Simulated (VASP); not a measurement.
Crystal: NiO (rocksalt type).

```
CELL_PARAMETERS angstrom
0.00000 2.10848 2.10848
2.10848 0.00000 2.10848
2.10848 2.10848 0.00000
ATOMIC_POSITIONS crystal
Ni 0.00000 0.00000 0.00000
O 0.50000 0.50000 0.50000
```

Base run:

| Quantity | Value |
| --- | --- |
| Program | VASP 6.6.1 |
| Functional | PBEsol |
| Potentials or basis | VASP PAW PBE potentials, release 64 (Ni, O) |
| Cutoff | 520 eV |
| k mesh | 16 × 16 × 16 |
| Occupations | fermi-dirac, width 0.03 eV |
| Spin | collinear spin, ferromagnetic start |
| Starting moments | [1.5, 0.0] μB |

Its results: pressure -12.0 GPa; net moment 1.55 μB per cell; site moments Ni +1.28; O +0.23 μB.

Q: After a change of settings the same cell gave: pressure -4.1 GPa; net moment 2.00 μB per cell; site moments Ni +1.70; O +0.27 μB. Which change was it?
A. further incar settings from ALGO = Normal; EDIFF = 1e-08; NBANDS = 19 to ALGO = Normal; EDIFF = 1e-06; NBANDS = 19
B. functional from PBEsol to PBE; further incar settings from ALGO = Normal; EDIFF = 1e-08; NBANDS = 19 to ALGO = Normal; EDIFF = 1e-07; NBANDS = 19
C. functional from PBEsol to r2SCAN
D. functional from PBEsol to LDA; potentials or basis from VASP PAW PBE potentials, release 64 (Ni, O) to VASP PAW LDA potentials, release 64 (Ni, O)

A: C.

Caveats: the cell stands under tension; the PAW data sets were made with another functional, which shifts forces and pressure a little; a cell with one magnetic atom can't hold antiferromagnetic order, which such compounds often take.

Run times: 5 timed runs behind this (inputs of 2 atoms) took 53 s to 2.4 min of wall time each (median 78 s), on one MPI rank of Intel Xeon 6975P-C (Granite Rapids) or Intel Xeon Platinum 8375C (Ice Lake). For example: PBEsol single point, 71 s; PBE single point, 80 s. Launch command: `mpirun -np 1 vasp_std > vasp.out`. Each time covers all that its run computed. The hosts were shared with other jobs, which can slow a run.
